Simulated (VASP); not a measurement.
# CmP (P4_2/mmc) in VASP: single point with PBEsol

Aim: the single point of CmP with PBEsol.

All numbers are computed with VASP 6.6.1; they aren't measurements. Logs are shortened: lines on timing, memory, paths and dates and some standing lists are left out, and cuts for length are marked.

**1. The cell of the first run**

Symmetry: P4_2/mmc, No. 131, tetragonal system. The conventional cell has a = 4.991 Å, b = 4.991 Å, c = 6.214 Å, α = 90.00°, β = 90.00°, γ = 90.00°. Within 3.9 Å of Cm (site symmetry mmm) lie 4 P at 2.94 Å. P (site symmetry -4m2) has 4 Cm at 2.94 Å and 2 P at 3.11 Å within 3.9 Å.

**2. Single point, PBEsol, collinear spin**

Input file INCAR:

```
SYSTEM = CmP
PREC = Accurate
ENCUT = 520
EDIFF = 1E-7
ISMEAR = 0
SIGMA = 0.05
LREAL = .False.
LASPH = .True.
NELM = 150
ALGO = Normal
ISIF = 2
LWAVE = .False.
LCHARG = .False.
ISPIN = 2
MAGMOM = 7 7 0 0
LORBIT = 11
LMAXMIX = 6
GGA = PS
NBANDS = 35
```

Input file KPOINTS:

```
regular mesh
0
Gamma
  4 4 4
  0 0 0
```

Input file POSCAR:

```
CmP
1.0
    4.9907895412      0.0000000000      0.0000000000
    0.0000000000      4.9907895412      0.0000000000
    0.0000000000      0.0000000000      6.2135446744
Cm P
2 2
Direct
    0.0000000000      0.5000000000      0.0000000000
    0.5000000000      0.0000000000      0.5000000000
    0.0000000000      0.0000000000      0.2500000000
    0.0000000000      0.0000000000      0.7500000000
```

Potentials or basis: VASP PAW PBE potentials, release 64 (Cm, P).

The run is started by

```
> cat potpaw_PBE.64/Cm/POTCAR potpaw_PBE.64/P/POTCAR > POTCAR
> mpirun -np 1 vasp_std > vasp.out
```

OUTCAR:

```text
SYSTEM = CmP
   PREC = Accurate
   ENCUT = 520
   EDIFF = 1E-7
   ISMEAR = 0
   LREAL = .False.
   LASPH = .True.
   NELM = 150
   ISIF = 2
   ISPIN = 2
   LORBIT = 11
   GGA = PS

 ion  position               nearest neighbor table
   1  0.000  0.500  0.000-   3 2.94   4 2.94   3 2.94   4 2.94
   2  0.500  0.000  0.500-   3 2.94   4 2.94   3 2.94   4 2.94
   3  0.000  0.000  0.250-   1 2.94   2 2.94   1 2.94   2 2.94
   4  0.000  0.000  0.750-   1 2.94   2 2.94   1 2.94   2 2.94

  LATTYP: Found a simple tetragonal cell.
 ALAT       =     4.9907895412
 C/A-ratio  =     1.2450023434

  Lattice vectors:

 A1 = (   4.9907895412,   0.0000000000,   0.0000000000)
 A2 = (   0.0000000000,   4.9907895412,   0.0000000000)
 A3 = (   0.0000000000,   0.0000000000,   6.2135446744)

Analysis of symmetry for initial positions (statically):
=====================================================================
 Subroutine PRICEL returns:
 Original cell was already a primitive cell.

 Routine SETGRP: Setting up the symmetry group for a
 simple tetragonal supercell.

 Subroutine GETGRP returns: Found 16 space group operations
 (whereof  8 operations were pure point group operations)
 out of a pool of 16 trial point group operations.

The static configuration has the point symmetry D_2h.
 The point group associated with its full space group is D_4h.

Analysis of symmetry for dynamics (positions and initial velocities):
=====================================================================
 Subroutine PRICEL returns:
 Original cell was already a primitive cell.

 Routine SETGRP: Setting up the symmetry group for a
 simple tetragonal supercell.

 Subroutine GETGRP returns: Found 16 space group operations
 (whereof  8 operations were pure point group operations)
 out of a pool of 16 trial point group operations.

The dynamic configuration has the point symmetry D_2h.
 The point group associated with its full space group is D_4h.

Analysis of structural, dynamic, and magnetic symmetry:
=====================================================================
 Subroutine PRICEL returns:
 Original cell was already a primitive cell.

 Routine SETGRP: Setting up the symmetry group for a
 simple tetragonal supercell.

 Subroutine GETGRP returns: Found 16 space group operations
 (whereof  8 operations were pure point group operations)
 out of a pool of 16 trial point group operations.

The overall configuration has the point symmetry D_2h.
 The point group associated with its full space group is D_4h.

 Subroutine INISYM returns: Found 16 space group operations
 (whereof  8 operations are pure point group operations),
 and found     1 'primitive' translations

----------------------------------------------------------------------------------------

                                     Primitive cell

  volume of cell :     154.7668

  direct lattice vectors                    reciprocal lattice vectors
     4.990789541  0.000000000  0.000000000     0.200369098  0.000000000  0.000000000
     0.000000000  4.990789541  0.000000000     0.000000000  0.200369098  0.000000000
     0.000000000  0.000000000  6.213544674     0.000000000  0.000000000  0.160938732

  length of vectors
     4.990789541  4.990789541  6.213544674     0.200369098  0.200369098  0.160938732

  position of ions in fractional coordinates (direct lattice)
     0.000000000  0.500000000  0.000000000
     0.500000000  0.000000000  0.500000000
     0.000000000  0.000000000  0.250000000
     0.000000000  0.000000000  0.750000000

  ion indices of the primitive-cell ions
   primitive index   ion index
                 1           1
                 2           2
                 3           3
                 4           4

----------------------------------------------------------------------------------------

 KPOINTS: regular mesh

Automatic generation of k-mesh.
 Grid dimensions read from file:
 generate k-points for:    4    4    4

 Generating k-lattice:

  Cartesian coordinates                     Fractional coordinates (reciprocal lattice)
     0.050092275  0.000000000  0.000000000     0.250000000  0.000000000  0.000000000
     0.000000000  0.050092275  0.000000000     0.000000000  0.250000000  0.000000000
     0.000000000  0.000000000  0.040234683     0.000000000  0.000000000  0.250000000

  Length of vectors
     0.050092275  0.050092275  0.040234683

  Shift w.r.t. Gamma in fractional coordinates (k-lattice)
     0.000000000  0.000000000  0.000000000

 Subroutine IBZKPT returns following result:
 ===========================================

 Found     18 irreducible k-points:

 Following reciprocal coordinates:
            Coordinates               Weight
  0.000000  0.000000  0.000000      1.000000
  0.250000  0.000000  0.000000      4.000000
  0.500000  0.000000  0.000000      2.000000
  0.250000  0.250000  0.000000      4.000000
  0.500000  0.250000  0.000000      4.000000
  0.500000  0.500000  0.000000      1.000000
[... 10 lines left out ...]
  0.500000  0.250000  0.500000      4.000000
  0.500000  0.500000  0.500000      1.000000
   k-points           NKPTS =     18   k-points in BZ     NKDIM =     18   number of bands    NBANDS=     35
   number of dos      NEDOS =    301   number of ions     NIONS =      4
   total plane-waves  NPLWV =  76800
   dimension x,y,z NGX =    40 NGY =   40 NGZ =   48
   dimension x,y,z NGXF=    80 NGYF=   80 NGZF=   96
   ions per type =               2   2
   NGX,Y,Z   is equivalent  to a cutoff of  13.32, 13.32, 12.84 a.u.
   NGXF,Y,Z  is equivalent  to a cutoff of  26.65, 26.65, 25.69 a.u.
 SYSTEM =  CmP
   PREC   = accura    normal or accurate (medium, high low for compatibility)
   ISTART =      0    job   : 0-new  1-cont  2-samecut
   ICHARG =      2    charge: 1-file 2-atom 10-const
   ISPIN  =      2    spin polarized calculation?
   LNONCOLLINEAR =      F non collinear calculations
   LSORBIT =      F    spin-orbit coupling
   LASPH  =      T    aspherical Exc in radial PAW
   ENCUT  =  520.0 eV  38.22 Ry    6.18 a.u.   9.28  9.28 11.55*2*pi/ulx,y,z
   NELM   =    150;   NELMIN=  2; NELMDL= -5     # of ELM steps
   EDIFF  = 0.1E-06   stopping-criterion for ELM
   LREAL  =      F    real-space projection
   EDIFFG = 0.1E-05   stopping-criterion for IOM
   NSW    =      0    number of steps for IOM
   IBRION =     -1    ionic relax: 0-MD 1-quasi-New 2-CG
   NFREE  =      0    steps in history (QN), initial steepest desc. (CG)
   ISIF   =      2    stress and relaxation
   ISYM   =      2    0-nonsym 1-usesym 2-fastsym
   POTIM  = 0.5000    time-step for ionic-motion
   TEBEG  =    0.0;   TEEND  =   0.0 temperature during run
   PSTRESS=    0.0 pullay stress
   NELECT =      46.0000    total number of electrons
   NUPDOWN=      -1.0000    fix difference up-down
   EMIN   =  10.00;   EMAX   =-10.00  energy-range for DOS
   EFERMI =   0.00;   METHOD = LEGACY
   ISMEAR =     0;   SIGMA  =   0.05  broadening in eV -4-tet -1-fermi 0-gaus
   EFERMI_NEDOS =   21; number of points for ismear=-14 and -15
   IALGO  =     38    algorithm
   IMIX   =      4    mixing-type and parameters
     AMIX     =   0.40;   BMIX     =  1.00
     AMIX_MAG =   1.60;   BMIX_MAG =  1.00
  volume/ion in A,a.u.               =      38.69       261.10
  Fermi-wavevector in a.u.,A,eV,Ry     =   1.092534  2.064589 16.240317  1.193630
  Thomas-Fermi vector in A             =   2.228801
   LORBIT       =     11    0 simple, 1 ext, 2 COOP (PROOUT), +10 PAW based schemes
   GGA     = PS    functional components
   LHFCALC =     F    Hartree Fock is set to
   AEXX    =    0.0000 exact exchange contribution
   IVDW    =     0    specifies the selected vdW correction
   LEPSILON=     F    determine dielectric tensor
   LRPA    =     F    only Hartree local field effects (RPA)
 spin polarized calculation
 Gauss-broadening in eV      SIGMA  =   0.05
  energy-cutoff  :      520.00
  volume of cell :      154.77
 maximum number of plane-waves:      4188
 NGX is ok and might be reduce to    40
   NGX = 19   NGY = 19   NGZ = 23

 number of electron      46.0000002 magnetization       6.6771077

 number of electron      46.0000001 magnetization      14.6335739

 Free energy of the ion-electron system (eV)
  ---------------------------------------------------
  ext. energy  EPLUGINS =         0.00000000
  ---------------------------------------------------
  free energy    TOTEN  =       -48.27983509 eV

  energy without entropy =      -48.27515171  energy(sigma->0) =      -48.27749340

 E-fermi :   4.1639     XC(G=0):  -8.4251

 val. band max:        4.1457009268   @ k =   0.2500   0.2500   0.2500
 cond. band min:       4.1987493095   @ k =   0.5000   0.2500   0.2500
 fundamental gap:      0.0530483827
 Fermi energy:         4.1638976434

 spin component 1

 k-point     1 :       0.0000    0.0000    0.0000
  band No.  band energies     occupation
      1     -48.3677      1.00000
      2     -48.3667      1.00000
      3     -18.3594      1.00000
      4     -18.3594      1.00000
      5     -18.1951      1.00000
      6     -18.1251      1.00000
[... 27 lines left out ...]
     34       6.1942      0.00000
     35       6.5938      0.00000

 k-point     2 :       0.2500    0.0000    0.0000
  band No.  band energies     occupation
      1     -48.3675      1.00000
      2     -48.3668      1.00000
      3     -18.3661      1.00000
      4     -18.3582      1.00000
      5     -18.1831      1.00000
      6     -18.1335      1.00000
[... 27 lines left out ...]
     34       6.0005      0.00000
     35       6.2273      0.00000
[... 568 lines left out ...]
     34       6.0768      0.00000
     35       6.3295      0.00000

 k-point    18 :       0.5000    0.5000    0.5000
  band No.  band energies     occupation
      1     -48.3670      1.00000
      2     -48.3670      1.00000
      3     -18.3711      1.00000
      4     -18.3711      1.00000
      5     -18.1535      1.00000
      6     -18.1535      1.00000
[... 27 lines left out ...]
     34       5.9985      0.00000
     35       6.4119      0.00000
 Fermi energy:         4.1638976434

 spin component 2

 k-point     1 :       0.0000    0.0000    0.0000
  band No.  band energies     occupation
      1     -44.7105      1.00000
      2     -44.7090      1.00000
      3     -15.5893      1.00000
      4     -15.5893      1.00000
      5     -15.5649      1.00000
      6     -15.4571      1.00000
[... 27 lines left out ...]
     34       7.3643      0.00000
     35       7.4441      0.00000

 k-point     2 :       0.2500    0.0000    0.0000
  band No.  band energies     occupation
      1     -44.7102      1.00000
      2     -44.7092      1.00000
      3     -15.5973      1.00000
      4     -15.5865      1.00000
      5     -15.5460      1.00000
      6     -15.4694      1.00000
[... 27 lines left out ...]
     34       6.9449      0.00000
     35       7.5997      0.00000
[... 568 lines left out ...]
     34       7.3250      0.00000
     35       7.3767      0.00000

 k-point    18 :       0.5000    0.5000    0.5000
  band No.  band energies     occupation
      1     -44.7095      1.00000
      2     -44.7095      1.00000
      3     -15.6016      1.00000
      4     -15.6016      1.00000
      5     -15.4986      1.00000
      6     -15.4986      1.00000
[... 27 lines left out ...]
     34       7.1822      0.00000
     35       7.9857      0.00000

------------------------ aborting loop because EDIFF is reached ----------------------------------------

  FORCE on cell =-STRESS in cart. coord.  units (eV):
  Direction    XX          YY          ZZ          XY          YZ          ZX
  --------------------------------------------------------------------------------------
  -------------------------------------------------------------------------------------
  Total       -7.6436082     -7.6436082     -7.1711686     -0.0000000      0.0000000      0.0000000
  in kB      -79.1281594    -79.1281594    -74.2373704     -0.0000000      0.0000000      0.0000000
  external PRESSURE =     -77.4978964 kB  Pullay stress =       0.0000000 kB

 VOLUME and BASIS-vectors are now :
 -----------------------------------------------------------------------------
  energy-cutoff  :      520.00
  volume of cell :      154.77
      direct lattice vectors                 reciprocal lattice vectors
     4.990789541  0.000000000  0.000000000     0.200369098  0.000000000  0.000000000
     0.000000000  4.990789541  0.000000000     0.000000000  0.200369098  0.000000000
     0.000000000  0.000000000  6.213544674     0.000000000  0.000000000  0.160938732

 POSITION                                       TOTAL-FORCE (eV/Angst)
 -----------------------------------------------------------------------------------
      0.00000      2.49539      0.00000         0.000000      0.000000      0.000000
      2.49539      0.00000      3.10677         0.000000      0.000000      0.000000
      0.00000      0.00000      1.55339         0.000000      0.000000     -0.000000
      0.00000      0.00000      4.66016        -0.000000     -0.000000      0.000000
 -----------------------------------------------------------------------------------
    total drift:                               -0.000000      0.000000     -0.000000

  FREE ENERGIE OF THE ION-ELECTRON SYSTEM (eV)
  ---------------------------------------------------
  free  energy   TOTEN  =       -48.2798350891 eV

  energy  without entropy=      -48.2751517123  energy(sigma->0) =      -48.27749340

 total charge

# of ion       s       p       d       f       tot
--------------------------------------------------
    1        2.168   6.213   0.553   7.067  16.002
    2        2.168   6.213   0.553   7.067  16.002
    3        1.057   1.387   0.000   0.000   2.444
    4        1.057   1.387   0.000   0.000   2.444
--------------------------------------------------
tot          6.451  15.200   1.107  14.134  36.892

 magnetization (x)

# of ion       s       p       d       f       tot
--------------------------------------------------
    1        0.038  -0.101   0.191   6.644   6.773
    2        0.038  -0.101   0.191   6.644   6.773
    3       -0.005  -0.049   0.000   0.000  -0.055
    4       -0.005  -0.049   0.000   0.000  -0.055
--------------------------------------------------
tot          0.065  -0.300   0.383  13.289  13.436
```

It took 15 min on 1 thread of Intel Xeon Platinum 8488C (Sapphire Rapids), shared host; peak memory 0.4 GiB.

Results:

```
Free energy                                           : -48.2798 eV
Pressure                                              : -7.7 GPa
Net moment                                            : 14.63 μB per cell
Site moments                                          : Cm +6.77; P -0.06 μB
Valence electrons inside the program's atomic spheres : Cm 16.00; P 2.44
```

Caveat: the magnetic or orbital state may not be the lowest; the cell stands under tension; the PAW data sets were made with another functional, which shifts forces and pressure a little; spin-orbit coupling is left out, which moves the levels of the heavy elements.
